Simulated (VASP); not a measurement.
Write the native input for VASP 6.6.1 that does the following.

| Property | Result |
| --- | --- |
| Task | single point |
| Functional | LDA |
| Potentials or basis | VASP PAW LDA potentials, release 64 (Mn_pv) |
| Cutoff | 520 eV |
| k mesh | 17 × 17 × 17 |
| Occupations | fermi-dirac, width 0.136057 eV |
| Spin | no spin polarisation |
| Dipole correction | no |
| Further INCAR settings | ALGO = Normal; EDIFF = 1e-06; NBANDS = 12 |

The structure of Mn lies in POSCAR:

```
Mn
1.0
   -1.3634234684      1.3634234684      1.3634234684
    1.3634234684     -1.3634234684      1.3634234684
    1.3634234684      1.3634234684     -1.3634234684
Mn
1
Direct
    0.0000000000      0.0000000000      0.0000000000
```

One way to write it, as run:

INCAR

```
ALGO     = Normal         # electronic algorithm
EDIFF    = 1E-6           # SCF threshold, eV
ENCUT    = 520            # plane-wave cutoff, eV
GGA      = CA             # functional
ISIF     = 2              # what is computed and relaxed
ISMEAR   = -1             # smearing method
LASPH    = True           # aspherical terms in the spheres
LCHARG   = False          # write CHGCAR
LREAL    = False          # projectors in reciprocal space
LWAVE    = False          # write WAVECAR
NBANDS   = 12             # bands
NELM     = 60             # most SCF steps
PREC     = Accurate       # precision mode
SIGMA    = 0.13605693000000002 # smearing width, eV
```

KPOINTS

```
k-points
0
Gamma
  17 17 17
```

Potentials or basis: VASP PAW LDA potentials, release 64 (Mn_pv).

Launch:

```console
$ cat potpaw_LDA.64/Mn_pv/POTCAR > POTCAR
$ mpirun -np 1 vasp_std > vasp.out
```

It gave:

```
Pressure : 0.7 GPa
```

Caveat: the run has no spin polarisation.

It took 18 s on 1 thread of Intel Xeon 8259CL (shared host), peak memory 0.13 GiB.
